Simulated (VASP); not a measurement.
# TiO2 (P4_2/mnm) in VASP: a series of runs

Runs on TiO2. Level: r2SCAN. Tasks: single point.

Program: VASP 6.6.1. These are calculated values, not measurements. Logs are shortened: lines on timing, memory, paths and dates and some standing lists are left out, and cuts for length are marked.

**1. The cell of the first run**

It takes space group P4_2/mnm (No. 136, tetragonal). The conventional cell has a = 4.372 Å, b = 4.372 Å, c = 2.873 Å, α = 90.00°, β = 90.00°, γ = 90.00°. Within 2.5 Å of Ti (site symmetry mmm) lie 6 O at 1.87 to 1.89 Å. O (site symmetry m2m) has 3 Ti at 1.87 to 1.89 Å and 1 O at 2.45 Å within 2.5 Å.

**2. Single point, r2SCAN**

Contents of POSCAR:

```
TiO2
1.0
    4.3717921531      0.0000000000      0.0000000000
    0.0000000000      4.3717921531      0.0000000000
    0.0000000000      0.0000000000      2.8728472947
Ti O
2 4
Direct
    0.5000000000      0.5000000000      0.0000000000
    0.0000000000      0.0000000000      0.5000000000
    0.6981547602      0.6981547602      0.5000000000
    0.8018452398      0.1981547602      0.0000000000
    0.1981547602      0.8018452398      0.0000000000
    0.3018452398      0.3018452398      0.5000000000
```

Contents of INCAR.step1:

```
SYSTEM = TiO2
ALGO = Normal ; EDIFF = 1E-4
ENCUT = 520 ; GGA = PE
ISMEAR = 0 ; LASPH = .TRUE.
LCHARG = .FALSE. ; LREAL = .FALSE.
LWAVE = .TRUE. ; NBANDS = 33
NELM = 100 ; PREC = Accurate
SIGMA = 0.02
```

Contents of INCAR.step2:

```
SYSTEM = TiO2
ALGO = Normal ; EDIFF = 1E-6
ENCUT = 520 ; ISIF = 2
ISMEAR = 0 ; ISTART = 1
LASPH = .TRUE. ; LCHARG = .FALSE.
LMIXTAU = .TRUE. ; LREAL = .FALSE.
LWAVE = .FALSE. ; METAGGA = R2SCAN
NBANDS = 33 ; NELM = 100
PREC = Accurate ; SIGMA = 0.02
```

Contents of KPOINTS:

```
k-points
0
G
  6 6 10
  0 0 0
```

Potentials or basis: VASP PAW PBE potentials, release 64 (Ti_sv, O).

Started as:

```console
$ cat potpaw_PBE.64/Ti_sv/POTCAR potpaw_PBE.64/O/POTCAR > POTCAR
$ cp INCAR.step1 INCAR
$ mpirun -np 1 vasp_std > vasp.out
$ cp INCAR.step2 INCAR
$ mpirun -np 1 vasp_std > vasp.out
```

OUTCAR:

```text
SYSTEM = TiO2
   EDIFF = 1E-6
   ENCUT = 520
   ISIF = 2
   ISMEAR = 0
   ISTART = 1
   LASPH = .TRUE.
   LREAL = .FALSE.
   METAGGA = R2SCAN
   NELM = 100
   PREC = Accurate

 ion  position               nearest neighbor table
   1  0.500  0.500  0.000-   4 1.87   5 1.87   3 1.89   6 1.89   3 1.89   6 1.89
   2  0.000  0.000  0.500-   3 1.87   6 1.87   5 1.89   4 1.89   4 1.89   5 1.89
   3  0.698  0.698  0.500-   2 1.87   1 1.89   1 1.89
   4  0.802  0.198  0.000-   1 1.87   2 1.89   2 1.89
   5  0.198  0.802  0.000-   1 1.87   2 1.89   2 1.89
   6  0.302  0.302  0.500-   2 1.87   1 1.89   1 1.89

  LATTYP: Found a simple tetragonal cell.
 ALAT       =     4.3717921531
 C/A-ratio  =     0.6571326344

  Lattice vectors:

 A1 = (   4.3717921531,   0.0000000000,   0.0000000000)
 A2 = (   0.0000000000,   4.3717921531,   0.0000000000)
 A3 = (   0.0000000000,   0.0000000000,   2.8728472947)

Analysis of symmetry for initial positions (statically):
=====================================================================
 Subroutine PRICEL returns:
 Original cell was already a primitive cell.

 Routine SETGRP: Setting up the symmetry group for a
 simple tetragonal supercell.

 Subroutine GETGRP returns: Found 16 space group operations
 (whereof  8 operations were pure point group operations)
 out of a pool of 16 trial point group operations.

The static configuration has the point symmetry D_2h.
 The point group associated with its full space group is D_4h.

Analysis of symmetry for dynamics (positions and initial velocities):
=====================================================================
 Subroutine PRICEL returns:
 Original cell was already a primitive cell.

 Routine SETGRP: Setting up the symmetry group for a
 simple tetragonal supercell.

 Subroutine GETGRP returns: Found 16 space group operations
 (whereof  8 operations were pure point group operations)
 out of a pool of 16 trial point group operations.

The dynamic configuration has the point symmetry D_2h.
 The point group associated with its full space group is D_4h.

 Subroutine INISYM returns: Found 16 space group operations
 (whereof  8 operations are pure point group operations),
 and found     1 'primitive' translations

----------------------------------------------------------------------------------------

                                     Primitive cell

  volume of cell :      54.9075

  direct lattice vectors                    reciprocal lattice vectors
     4.371792153  0.000000000  0.000000000     0.228739145  0.000000000  0.000000000
     0.000000000  4.371792153  0.000000000     0.000000000  0.228739145  0.000000000
     0.000000000  0.000000000  2.872847295     0.000000000  0.000000000  0.348086723

  length of vectors
     4.371792153  4.371792153  2.872847295     0.228739145  0.228739145  0.348086723

  position of ions in fractional coordinates (direct lattice)
     0.500000000  0.500000000  0.000000000
     0.000000000  0.000000000  0.500000000
     0.698154760  0.698154760  0.500000000
     0.801845240  0.198154760  0.000000000
     0.198154760  0.801845240  0.000000000
     0.301845240  0.301845240  0.500000000

  ion indices of the primitive-cell ions
   primitive index   ion index
                 1           1
                 2           2
                 3           3
                 4           4
                 5           5
                 6           6

----------------------------------------------------------------------------------------

 KPOINTS: k-points

Automatic generation of k-mesh.
 Grid dimensions read from file:
 generate k-points for:    6    6   10

 Generating k-lattice:

  Cartesian coordinates                     Fractional coordinates (reciprocal lattice)
     0.038123191  0.000000000  0.000000000     0.166666667  0.000000000  0.000000000
     0.000000000  0.038123191  0.000000000     0.000000000  0.166666667  0.000000000
     0.000000000  0.000000000  0.034808672     0.000000000  0.000000000  0.100000000

  Length of vectors
     0.038123191  0.038123191  0.034808672

  Shift w.r.t. Gamma in fractional coordinates (k-lattice)
     0.000000000  0.000000000  0.000000000

 Subroutine IBZKPT returns following result:
 ===========================================

 Found     60 irreducible k-points:

 Following reciprocal coordinates:
            Coordinates               Weight
  0.000000  0.000000  0.000000      1.000000
  0.166667  0.000000  0.000000      4.000000
  0.333333  0.000000  0.000000      4.000000
  0.500000  0.000000  0.000000      2.000000
  0.166667  0.166667  0.000000      4.000000
  0.333333  0.166667  0.000000      8.000000
[... 16 lines left out ...]
  0.333333  0.000000  0.200000      8.000000
  0.500000  0.000000  0.200000      4.000000
 [... further k-points ...]
   k-points           NKPTS =     60   k-points in BZ     NKDIM =     60   number of bands    NBANDS=     33
   number of dos      NEDOS =    301   number of ions     NIONS =      6
   total plane-waves  NPLWV =  31104
   dimension x,y,z NGX =    36 NGY =   36 NGZ =   24
   dimension x,y,z NGXF=    72 NGYF=   72 NGZF=   48
   ions per type =               2   4
   NGX,Y,Z   is equivalent  to a cutoff of  13.69, 13.69, 13.89 a.u.
   NGXF,Y,Z  is equivalent  to a cutoff of  27.38, 27.38, 27.78 a.u.
 SYSTEM =  TiO2
   PREC   = accura    normal or accurate (medium, high low for compatibility)
   ISTART =      1    job   : 0-new  1-cont  2-samecut
   ICHARG =      0    charge: 1-file 2-atom 10-const
   ISPIN  =      1    spin polarized calculation?
   LNONCOLLINEAR =      F non collinear calculations
   LSORBIT =      F    spin-orbit coupling
   LASPH  =      T    aspherical Exc in radial PAW
   ENCUT  =  520.0 eV  38.22 Ry    6.18 a.u.   8.13  8.13  5.34*2*pi/ulx,y,z
   NELM   =    100;   NELMIN=  2; NELMDL=  0     # of ELM steps
   EDIFF  = 0.1E-05   stopping-criterion for ELM
   LREAL  =      F    real-space projection
   EDIFFG = 0.1E-04   stopping-criterion for IOM
   NSW    =      0    number of steps for IOM
   IBRION =     -1    ionic relax: 0-MD 1-quasi-New 2-CG
   NFREE  =      0    steps in history (QN), initial steepest desc. (CG)
   ISIF   =      2    stress and relaxation
   ISYM   =      2    0-nonsym 1-usesym 2-fastsym
   POTIM  = 0.5000    time-step for ionic-motion
   TEBEG  =    0.0;   TEEND  =   0.0 temperature during run
   PSTRESS=    0.0 pullay stress
   NELECT =      48.0000    total number of electrons
   NUPDOWN=      -1.0000    fix difference up-down
   EMIN   =  10.00;   EMAX   =-10.00  energy-range for DOS
   EFERMI =   0.00;   METHOD = LEGACY
   ISMEAR =     0;   SIGMA  =   0.02  broadening in eV -4-tet -1-fermi 0-gaus
   EFERMI_NEDOS =   21; number of points for ismear=-14 and -15
   IALGO  =     38    algorithm
   IMIX   =      4    mixing-type and parameters
     AMIX     =   0.40;   BMIX     =  1.00
     AMIX_MAG =   1.60;   BMIX_MAG =  1.00
  volume/ion in A,a.u.               =       9.15        61.76
  Fermi-wavevector in a.u.,A,eV,Ry     =   1.565350  2.958082 33.338626  2.450320
  Thomas-Fermi vector in A             =   2.667839
   LORBIT       =      0    0 simple, 1 ext, 2 COOP (PROOUT), +10 PAW based schemes
   METAGGA = R2SCAN    functional components
   LHFCALC =     F    Hartree Fock is set to
   AEXX    =    0.0000 exact exchange contribution
   IVDW    =     0    specifies the selected vdW correction
   LEPSILON=     F    determine dielectric tensor
   LRPA    =     F    only Hartree local field effects (RPA)
 non-spin polarized calculation
 Gauss-broadening in eV      SIGMA  =   0.02
  energy-cutoff  :      520.00
  volume of cell :       54.91
 maximum number of plane-waves:      1504
 NGX is ok and might be reduce to    36

 number of electron      48.0000015 magnetization

 Free energy of the ion-electron system (eV)
  ---------------------------------------------------
  ext. energy  EPLUGINS =         0.00000000
  ---------------------------------------------------
  free energy    TOTEN  =       -68.88248451 eV

  energy without entropy =      -68.88248451  energy(sigma->0) =      -68.88248451

 E-fermi :   6.1367     XC(G=0): -12.9236

 val. band max:        6.0475791257   @ k =   0.0000   0.0000   0.0000
 cond. band min:       8.5003267331   @ k =   0.0000   0.0000   0.0000
 fundamental gap:      2.4527476074
 Fermi energy:         6.1367323446

 k-point     1 :       0.0000    0.0000    0.0000
  band No.  band energies     occupation
      1     -52.7153      2.00000
      2     -52.6782      2.00000
      3     -28.1629      2.00000
      4     -28.1629      2.00000
      5     -27.8563      2.00000
      6     -27.8563      2.00000
[... 25 lines left out ...]
     32      14.0355      0.00000
     33      14.0355      0.00000

 k-point     2 :       0.1667    0.0000    0.0000
  band No.  band energies     occupation
      1     -52.7128      2.00000
      2     -52.6807      2.00000
      3     -28.1450      2.00000
      4     -28.1428      2.00000
      5     -27.8797      2.00000
      6     -27.8772      2.00000
[... 25 lines left out ...]
     32      13.8909      0.00000
     33      13.9230      0.00000

 k-point     3 :       0.3333    0.0000    0.0000
  band No.  band energies     occupation
      1     -52.7059      2.00000
      2     -52.6874      2.00000
      3     -28.0944      2.00000
      4     -28.0876      2.00000
      5     -27.9410      2.00000
      6     -27.9339      2.00000
[... 25 lines left out ...]
     32      13.5945      0.00000
     33      13.6587      0.00000

 k-point     4 :       0.5000    0.0000    0.0000
  band No.  band energies     occupation
      1     -52.6966      2.00000
      2     -52.6966      2.00000
      3     -28.0243      2.00000
      4     -28.0243      2.00000
      5     -28.0071      2.00000
      6     -28.0071      2.00000
[... 25 lines left out ...]
     32      13.4712      0.00000
     33      13.8255      0.00000

 k-point     5 :       0.1667    0.1667    0.0000
  band No.  band energies     occupation
      1     -52.7106      2.00000
      2     -52.6828      2.00000
      3     -28.1697      2.00000
      4     -28.0849      2.00000
      5     -27.9421      2.00000
      6     -27.8525      2.00000
[... 604 lines left out ...]
 k-point    22 :       0.1667    0.0000    0.2000
  band No.  band energies     occupation
      1     -52.6885      2.00000
      2     -52.6624      2.00000
      3     -28.1013      2.00000
      4     -28.0853      2.00000
      5     -28.0059      2.00000
      6     -27.9862      2.00000
[... 25 lines left out ...]
     32      13.2816      0.00000
     33      13.4606      0.00000

 k-point    23 :       0.3333    0.0000    0.2000
  band No.  band energies     occupation
      1     -52.6829      2.00000
      2     -52.6678      2.00000
      3     -28.0979      2.00000
      4     -28.0664      2.00000
      5     -27.9956      2.00000
      6     -27.9654      2.00000
[... 25 lines left out ...]
     32      12.8282      0.00000
     33      13.5235      0.00000

 k-point    24 :       0.5000    0.0000    0.2000
  band No.  band energies     occupation
      1     -52.6753      2.00000
      2     -52.6753      2.00000
      3     -28.0796      2.00000
      4     -28.0796      2.00000
      5     -27.9629      2.00000
      6     -27.9629      2.00000
[... 25 lines left out ...]
     32      12.6513      0.00000
     33      14.1383      0.00000

 [... further k-points ...]
[... 5 lines left out ...]
  --------------------------------------------------------------------------------------
  -------------------------------------------------------------------------------------
  Total       14.2662861     14.2662861     14.4810553     -0.0000000      0.0000000      0.0000000
  in kB      416.2842281    416.2842281    422.5511040     -0.0000000      0.0000000      0.0000000
  external PRESSURE =     418.3731867 kB  Pullay stress =       0.0000000 kB

 VOLUME and BASIS-vectors are now :
 -----------------------------------------------------------------------------
  energy-cutoff  :      520.00
  volume of cell :       54.91
      direct lattice vectors                 reciprocal lattice vectors
     4.371792153  0.000000000  0.000000000     0.228739145  0.000000000  0.000000000
     0.000000000  4.371792153  0.000000000     0.000000000  0.228739145  0.000000000
     0.000000000  0.000000000  2.872847295     0.000000000  0.000000000  0.348086723

 POSITION                                       TOTAL-FORCE (eV/Angst)
 -----------------------------------------------------------------------------------
      2.18590      2.18590      0.00000        -0.000000     -0.000000     -0.000000
      0.00000      0.00000      1.43642        -0.000000     -0.000000     -0.000000
      3.05219      3.05219      1.43642         0.020038      0.020038      0.000000
      3.50550      0.86629      0.00000        -0.020038      0.020038      0.000000
      0.86629      3.50550      0.00000         0.020038     -0.020038     -0.000000
      1.31960      1.31960      1.43642        -0.020038     -0.020038     -0.000000
 -----------------------------------------------------------------------------------
    total drift:                               -0.000000      0.000000      0.000000

  FREE ENERGIE OF THE ION-ELECTRON SYSTEM (eV)
  ---------------------------------------------------
  free  energy   TOTEN  =       -68.8824845069 eV

  energy  without entropy=      -68.8824845069  energy(sigma->0) =      -68.88248451
```

Wall time 21 min (1 thread of AMD EPYC, shared host); peak memory 0.2 GiB.

Results:

* Free energy: -68.8825 eV
* Pressure: 41.8 GPa
* Largest force: 0.028 eV/Å
* Band gap on the k mesh: 2.45 eV

Forces in eV/Å, atoms in the order of the input:
```
Ti   0.000  0.000  0.000
Ti   0.000  0.000  0.000
O    0.020  0.020  0.000
O   -0.020  0.020  0.000
O    0.020 -0.020  0.000
O   -0.020 -0.020  0.000
```

Caveat: the cell stands under pressure; the PAW data sets were made with another functional, which shifts forces and pressure a little. A k mesh can miss the band edges.

(Part 1 of 2 ends here.)
